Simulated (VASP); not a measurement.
Set up this calculation in VASP 6.6.1, as the native input.

```yaml
Task: single point
Functional: PBE
Potentials_or_basis: VASP PAW PBE potentials, release 64 (Si, C)
Cutoff: 600 eV
k_mesh: 10 × 10 × 10
Occupations: gaussian, width 0.02 eV
Spin: no spin polarisation
Dipole_correction: no
Further_INCAR_settings: ALGO = Normal; EDIFF = 1e-06; NBANDS = 11
```

The structure of SiC lies in POSCAR:

```
SiC
1.0
    0.0000000000      2.1679735160      2.1679735160
    2.1679735160      0.0000000000      2.1679735160
    2.1679735160      2.1679735160      0.0000000000
Si C
1 1
Direct
    0.0000000000      0.0000000000      0.0000000000
    0.2500000000      0.2500000000      0.2500000000
```

This cell differs from its parent crystal: strained cell.

One way to write it, as run:

INCAR

```
SYSTEM = SiC
  PREC = Accurate
  ENCUT = 600
  EDIFF = 1E-6
  ISMEAR = 0
  SIGMA = 0.02
  LREAL = .FALSE.
  LASPH = .TRUE.
  NELM = 120
  ALGO = Normal
  ISIF = 2
  LWAVE = .FALSE.
  LCHARG = .TRUE.
  GGA = PE
  LELF = .TRUE.
  LVHAR = .TRUE.
  NBANDS = 11
  GGA_COMPAT = .FALSE.
```

KPOINTS

```
regular mesh
0
G
  10 10 10
  0 0 0
```

Potentials or basis: VASP PAW PBE potentials, release 64 (Si, C).

Launch:

```bash
$ cat potpaw_PBE.64/Si/POTCAR potpaw_PBE.64/C/POTCAR > POTCAR
$ mpirun -np 1 vasp_std > vasp.out
```

It gave:

```yaml
Pressure: 6.6 GPa
Band_gap_on_the_k_mesh: 1.34 eV (least direct gap 4.56 eV)
```

Caveat: the cell differs from its parent crystal (strained cell); the cell stands under pressure.

Wall time 5.5 s on 1 thread of Intel Xeon 8481C, on a shared host, peak memory 0.14 GiB.
